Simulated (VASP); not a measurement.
# CuI (I-4m2) in VASP: single point with HSE06

Aim: the single point of CuI with HSE06.

Program: VASP 6.6.1. These are calculated values, not measurements. Logs are shortened: lines on timing, memory, paths and dates and some standing lists are left out, and cuts for length are marked.

## Step 1: The cell of the first run

The structure is tetragonal, space group I-4m2 (No. 119). The conventional cell has a = 4.260 Å, b = 4.260 Å, c = 6.296 Å, α = 90.00°, β = 90.00°, γ = 90.00°. Within 3.5 Å of Cu (site symmetry -4m2) lie 4 I at 2.65 Å. I (site symmetry -4m2) has 4 Cu at 2.65 Å within 3.5 Å.

## Step 2: Single point, HSE06 (uniaxial z strain +4.5%)

POSCAR

```
CuI
1.0
    0.0000000000      3.0120289470      3.1481726554
    3.0120289470      0.0000000000      3.1481726554
    3.0120289470      3.0120289470      0.0000000000
Cu I
1 1
Direct
    0.0000000000      0.0000000000      0.0000000000
    0.2500000000      0.2500000000      0.2500000000
```

INCAR.step1

```
  PREC = Accurate
  ENCUT = 520
  EDIFF = 1E-5
  ISMEAR = 0
  SIGMA = 0.01
  LREAL = False
  LASPH = True
  NELM = 80
  ALGO = Normal
  ISIF = 2
  LWAVE = True
  NBANDS = 16
  GGA = PE
  KPAR = 2
```

INCAR.step2

```
  PREC = Accurate
  ENCUT = 520
  EDIFF = 1E-6
  ISMEAR = 0
  SIGMA = 0.01
  LREAL = False
  LASPH = True
  NELM = 80
  ALGO = Normal
  ISIF = 2
  LWAVE = False
  LCHARG = True
  GGA = PE
  LHFCALC = True
  HFSCREEN = 0.2079
  PRECFOCK = Normal
  LVHAR = True
  NBANDS = 16
  ISTART = 1
  KPAR = 2
```

KPOINTS

```
Automatic mesh
0
Gamma
  6 6 6
```

Potentials or basis: VASP PAW PBE potentials, release 64 (Cu, I).

Command:

```
> cat potpaw_PBE.64/Cu/POTCAR potpaw_PBE.64/I/POTCAR > POTCAR
> cp INCAR.step1 INCAR
> mpirun -np 2 vasp_std > vasp.out
> cp INCAR.step2 INCAR
> mpirun -np 2 vasp_std > vasp.out
```

OUTCAR:

```text
PREC = Accurate
   ENCUT = 520
   EDIFF = 1E-6
   ISMEAR = 0
   LREAL = False
   LASPH = True
   NELM = 80
   ISIF = 2
   GGA = PE
   LHFCALC = True
   HFSCREEN = 0.2079
   PRECFOCK = Normal
   ISTART = 1

 ion  position               nearest neighbor table
   1  0.000  0.000  0.000-   2 2.65   2 2.65   2 2.65   2 2.65
   2  0.250  0.250  0.250-   1 2.65   1 2.65   1 2.65   1 2.65

  LATTYP: Found a body centered tetragonal cell.
 ALAT       =     4.2596521871
 C/A-ratio  =     1.4781360154

  Lattice vectors:

 A1 = (  -3.0120289470,   0.0000000000,   3.1481726554)
 A2 = (   3.0120289470,   0.0000000000,   3.1481726554)
 A3 = (   0.0000000000,   3.0120289470,  -3.1481726554)

Analysis of symmetry for initial positions (statically):
=====================================================================
 Subroutine PRICEL returns:
 Original cell was already a primitive cell.

 Routine SETGRP: Setting up the symmetry group for a
 body centered tetragonal supercell.

 Subroutine GETGRP returns: Found  8 space group operations
 (whereof  8 operations were pure point group operations)
 out of a pool of 16 trial point group operations.

The static configuration has the point symmetry D_2d.

Analysis of symmetry for dynamics (positions and initial velocities):
=====================================================================
 Subroutine PRICEL returns:
 Original cell was already a primitive cell.

 Routine SETGRP: Setting up the symmetry group for a
 body centered tetragonal supercell.

 Subroutine GETGRP returns: Found  8 space group operations
 (whereof  8 operations were pure point group operations)
 out of a pool of 16 trial point group operations.

The dynamic configuration has the point symmetry D_2d.

 Subroutine INISYM returns: Found  8 space group operations
 (whereof  8 operations are pure point group operations),
 and found     1 'primitive' translations

----------------------------------------------------------------------------------------

                                     Primitive cell

  volume of cell :      57.1224

  direct lattice vectors                    reciprocal lattice vectors
     0.000000000  3.012028947  3.148172655    -0.166001061  0.166001061  0.158822293
     3.012028947  0.000000000  3.148172655     0.166001061 -0.166001061  0.158822293
     3.012028947  3.012028947  0.000000000     0.166001061  0.166001061 -0.158822293

  length of vectors
     4.356983985  4.356983985  4.259652187     0.283438221  0.283438221  0.283438221

  position of ions in fractional coordinates (direct lattice)
     0.000000000  0.000000000  0.000000000
     0.250000000  0.250000000  0.250000000

  ion indices of the primitive-cell ions
   primitive index   ion index
                 1           1
                 2           2

----------------------------------------------------------------------------------------

 KPOINTS: Automatic mesh

Automatic generation of k-mesh.
 Grid dimensions read from file:
 generate k-points for:    6    6    6

 Generating k-lattice:

  Cartesian coordinates                     Fractional coordinates (reciprocal lattice)
    -0.027666843  0.027666843  0.026470382     0.166666667  0.000000000  0.000000000
     0.027666843 -0.027666843  0.026470382     0.000000000  0.166666667  0.000000000
     0.027666843  0.027666843 -0.026470382     0.000000000  0.000000000  0.166666667

  Length of vectors
     0.047239703  0.047239703  0.047239703

  Shift w.r.t. Gamma in fractional coordinates (k-lattice)
     0.000000000  0.000000000  0.000000000

 Subroutine IBZKPT returns following result:
 ===========================================

 Found     30 irreducible k-points:

 Following reciprocal coordinates:
            Coordinates               Weight
  0.000000  0.000000  0.000000      1.000000
  0.166667  0.000000  0.000000      8.000000
  0.333333 -0.000000  0.000000      8.000000
  0.500000  0.000000  0.000000      4.000000
  0.166667  0.166667  0.000000      2.000000
  0.333333  0.166667  0.000000      8.000000
[... 16 lines left out ...]
  0.333333  0.000000  0.333333      4.000000
  0.500000 -0.000000  0.333333     16.000000
 [... further k-points ...]
   k-points           NKPTS =     30   k-points in BZ     NKDIM =    216   number of bands    NBANDS=     16
   number of dos      NEDOS =    301   number of ions     NIONS =      2
   total plane-waves  NPLWV =  32768
   dimension x,y,z NGX =    32 NGY =   32 NGZ =   32
   dimension x,y,z NGXF=    64 NGYF=   64 NGZF=   64
   ions per type =               1   1
   NGX,Y,Z   is equivalent  to a cutoff of  12.21, 12.21, 12.49 a.u.
   NGXF,Y,Z  is equivalent  to a cutoff of  24.42, 24.42, 24.98 a.u.
 SYSTEM =  unknown system
   PREC   = accura    normal or accurate (medium, high low for compatibility)
   ISTART =      1    job   : 0-new  1-cont  2-samecut
   ICHARG =      0    charge: 1-file 2-atom 10-const
   ISPIN  =      1    spin polarized calculation?
   LNONCOLLINEAR =      F non collinear calculations
   LSORBIT =      F    spin-orbit coupling
   LASPH  =      T    aspherical Exc in radial PAW
   ENCUT  =  520.0 eV  38.22 Ry    6.18 a.u.   8.10  8.10  7.92*2*pi/ulx,y,z
   NELM   =     80;   NELMIN=  2; NELMDL=  0     # of ELM steps
   EDIFF  = 0.1E-05   stopping-criterion for ELM
   LREAL  =      F    real-space projection
   EDIFFG = 0.1E-04   stopping-criterion for IOM
   NSW    =      0    number of steps for IOM
   IBRION =     -1    ionic relax: 0-MD 1-quasi-New 2-CG
   NFREE  =      0    steps in history (QN), initial steepest desc. (CG)
   ISIF   =      2    stress and relaxation
   ISYM   =      3    0-nonsym 1-usesym 2-fastsym
   POTIM  = 0.5000    time-step for ionic-motion
   TEBEG  =    0.0;   TEEND  =   0.0 temperature during run
   PSTRESS=    0.0 pullay stress
   NELECT =      18.0000    total number of electrons
   NUPDOWN=      -1.0000    fix difference up-down
   EMIN   =  10.00;   EMAX   =-10.00  energy-range for DOS
   EFERMI =   0.00;   METHOD = LEGACY
   ISMEAR =     0;   SIGMA  =   0.01  broadening in eV -4-tet -1-fermi 0-gaus
   EFERMI_NEDOS =   21; number of points for ismear=-14 and -15
   IALGO  =     38    algorithm
   IMIX   =      1    mixing-type and parameters
     AMIX     =   0.40;   BMIX     =  1.00
     AMIX_MAG =   1.60;   BMIX_MAG =  1.00
  volume/ion in A,a.u.               =      28.56       192.74
  Fermi-wavevector in a.u.,A,eV,Ry     =   1.114030  2.105211 16.885673  1.241062
  Thomas-Fermi vector in A             =   2.250620
   LORBIT       =      0    0 simple, 1 ext, 2 COOP (PROOUT), +10 PAW based schemes
   GGA     = PE    functional components
   LHFCALC =     T    Hartree Fock is set to
   PRECFOCK=normal    Normal, Fast or Accurate (Low or Medium for compatibility)
   ENCUT4O =  -1.0   cutoff for four orbital integrals eV
   NKREDX  =     1    reduce k-point grid by
   NKREDY  =     1    reduce k-point grid by
   NKREDZ  =     1    reduce k-point grid by
   AEXX    =    0.2500 exact exchange contribution
   HFSCREEN=    0.2079 screening length (either q_TF or 0.3 A-1)
   HFSCREENC=   0.2079 screening length for correlation (either q_TF or 0.3 A-1)
   ENCUTFOCK=  -1.0 apply spherical cutoff to Coloumb kernel
   IVDW    =     0    specifies the selected vdW correction
   LEPSILON=     F    determine dielectric tensor
   LRPA    =     F    only Hartree local field effects (RPA)
 non-spin polarized calculation
 Gauss-broadening in eV      SIGMA  =   0.01
  energy-cutoff  :      520.00
  volume of cell :       57.12
 maximum number of plane-waves:      1549
  NGX = 28; NGY = 28; NGZ = 24

 number of electron      18.0000013 magnetization

 Free energy of the ion-electron system (eV)
  ---------------------------------------------------
  ext. energy  EPLUGINS =         0.00000000
  ---------------------------------------------------
  free energy    TOTEN  =        -6.45549590 eV

  energy without entropy =       -6.45549590  energy(sigma->0) =       -6.45549590

 E-fermi :   3.3522     XC(G=0):  -7.3265

 val. band max:        3.2214760798   @ k =   0.0000   0.0000   0.0000
 cond. band min:       5.7204777914   @ k =   0.0000   0.0000   0.0000
 fundamental gap:      2.4990017115
 Fermi energy:         3.3521753308

 k-point     1 :       0.0000    0.0000    0.0000
  band No.  band energies     occupation
      1     -11.3930      2.00000
      2      -0.6741      2.00000
      3      -0.6308      2.00000
      4      -0.6308      2.00000
      5       0.8149      2.00000
      6       0.8459      2.00000
[... 8 lines left out ...]
     15      13.8828      0.00000
     16      14.5919      0.00000

 k-point     2 :       0.1667    0.0000    0.0000
  band No.  band energies     occupation
      1     -11.2619      2.00000
      2      -0.9716      2.00000
      3      -0.6410      2.00000
      4      -0.5921      2.00000
      5       0.8108      2.00000
      6       0.8349      2.00000
[... 8 lines left out ...]
     15      13.5807      0.00000
     16      13.9893      0.00000

 k-point     3 :       0.3333   -0.0000    0.0000
  band No.  band energies     occupation
      1     -10.9754      2.00000
      2      -1.7329      2.00000
      3      -0.6163      2.00000
      4      -0.5180      2.00000
      5       0.8297      2.00000
      6       0.8341      2.00000
[... 8 lines left out ...]
     15      13.8996      0.00000
     16      14.0003      0.00000

 k-point     4 :       0.5000    0.0000    0.0000
  band No.  band energies     occupation
      1     -10.8173      2.00000
      2      -2.1545      2.00000
      3      -0.6091      2.00000
      4      -0.4837      2.00000
      5       0.8494      2.00000
      6       0.8555      2.00000
[... 8 lines left out ...]
     15      15.4998      0.00000
     16      15.7860      0.00000

 k-point     5 :       0.1667    0.1667    0.0000
  band No.  band energies     occupation
      1     -11.2285      2.00000
      2      -1.0553      2.00000
      3      -0.5864      2.00000
      4      -0.5864      2.00000
      5       0.7690      2.00000
      6       0.8615      2.00000
[... 8 lines left out ...]
     15      14.7501      0.00000
     16      14.8515      0.00000

 k-point     6 :       0.3333    0.1667    0.0000
  band No.  band energies     occupation
      1     -10.9975      2.00000
      2      -1.5453      2.00000
      3      -0.6232      2.00000
      4      -0.5180      2.00000
      5       0.7612      2.00000
      6       0.8687      2.00000
[... 8 lines left out ...]
     15      14.8968      0.00000
     16      15.2492      0.00000
[... 267 lines left out ...]
 k-point    21 :      -0.1667    0.3333    0.1667
  band No.  band energies     occupation
      1     -10.7718      2.00000
      2      -1.7471      2.00000
      3      -0.9059      2.00000
      4      -0.4851      2.00000
      5       0.7889      2.00000
      6       0.8670      2.00000
[... 8 lines left out ...]
     15      16.0498      0.00000
     16      16.8125      0.00000

 k-point    22 :      -0.3333    0.5000    0.1667
  band No.  band energies     occupation
      1     -10.6475      2.00000
      2      -1.9324      2.00000
      3      -0.8753      2.00000
      4      -0.4106      2.00000
      5       0.7800      2.00000
      6       0.8522      2.00000
[... 8 lines left out ...]
     15      16.2753      0.00000
     16      16.7594      0.00000

 k-point    23 :       0.3333    0.0000    0.3333
  band No.  band energies     occupation
      1     -10.8193      2.00000
      2      -1.7756      2.00000
      3      -0.6032      2.00000
      4      -0.5314      2.00000
      5       0.7484      2.00000
      6       0.8854      2.00000
[... 8 lines left out ...]
     15      15.1728      0.00000
     16      18.1941      0.00000

 k-point    24 :       0.5000   -0.0000    0.3333
  band No.  band energies     occupation
      1     -10.6593      2.00000
      2      -1.9355      2.00000
      3      -0.7554      2.00000
      4      -0.5270      2.00000
      5       0.7943      2.00000
      6       0.8807      2.00000
[... 8 lines left out ...]
     15      15.8235      0.00000
     16      17.1012      0.00000

 [... further k-points ...]
[... 5 lines left out ...]
  --------------------------------------------------------------------------------------
  -------------------------------------------------------------------------------------
  Total       -0.1175808     -0.1175808     -0.4049661      0.0000000      0.0000000      0.0000000
  in kB       -3.2979194     -3.2979194    -11.3585380      0.0000000      0.0000000      0.0000000
  external PRESSURE =      -5.9847923 kB  Pullay stress =       0.0000000 kB

 VOLUME and BASIS-vectors are now :
 -----------------------------------------------------------------------------
  energy-cutoff  :      520.00
  volume of cell :       57.12
      direct lattice vectors                 reciprocal lattice vectors
     0.000000000  3.012028947  3.148172655    -0.166001061  0.166001061  0.158822293
     3.012028947  0.000000000  3.148172655     0.166001061 -0.166001061  0.158822293
     3.012028947  3.012028947  0.000000000     0.166001061  0.166001061 -0.158822293

 POSITION                                       TOTAL-FORCE (eV/Angst)
 -----------------------------------------------------------------------------------
      0.00000      0.00000      0.00000         0.000000      0.000000      0.000000
      1.50601      1.50601      1.57409         0.000000      0.000000      0.000000
 -----------------------------------------------------------------------------------
    total drift:                               -0.000000     -0.000001      0.000001

  FREE ENERGIE OF THE ION-ELECTRON SYSTEM (eV)
  ---------------------------------------------------
  free  energy   TOTEN  =        -6.4554959006 eV

  energy  without entropy=       -6.4554959006  energy(sigma->0) =       -6.45549590
```

It took 79 min on 2 MPI ranks of Intel Xeon Platinum 8259CL at 2.50GHz (Skylake/Cascade Lake), shared host; peak memory 0.31 GiB.

What came out:

```
Free energy            : -6.4555 eV
Pressure               : -0.6 GPa
Band gap on the k mesh : 2.50 eV
```

Stress tensor (GPa, compression positive):
```
-0.33  0.00  0.00
 0.00 -0.33  0.00
 0.00  0.00 -1.14
```

Levels at points of the mesh, in eV from the valence-band top:
```csv
k point,band 6,band 7,band 8,band 9,band 10,band 11,band 12,band 13
"(0.00, 0.00, 0.00)",-2.38,-0.09,0.00,0.00,2.50,6.28,6.35,6.35
"(0.50, 0.00, 0.00)",-2.37,-2.31,-0.87,-0.77,3.54,6.67,6.99,8.76
"(0.50, 0.50, 0.00)",-2.31,-2.24,-1.84,-1.84,4.05,4.48,10.41,11.44
"(0.50, 0.00, 0.50)",-2.32,-2.17,-1.94,-1.81,3.87,4.16,10.76,11.15
```

Caveat: the cell differs from its parent crystal (uniaxial z strain +4.5%); the PAW data sets were made with another functional, which shifts forces and pressure a little; spin-orbit coupling is left out, which moves the levels of the heavy elements.
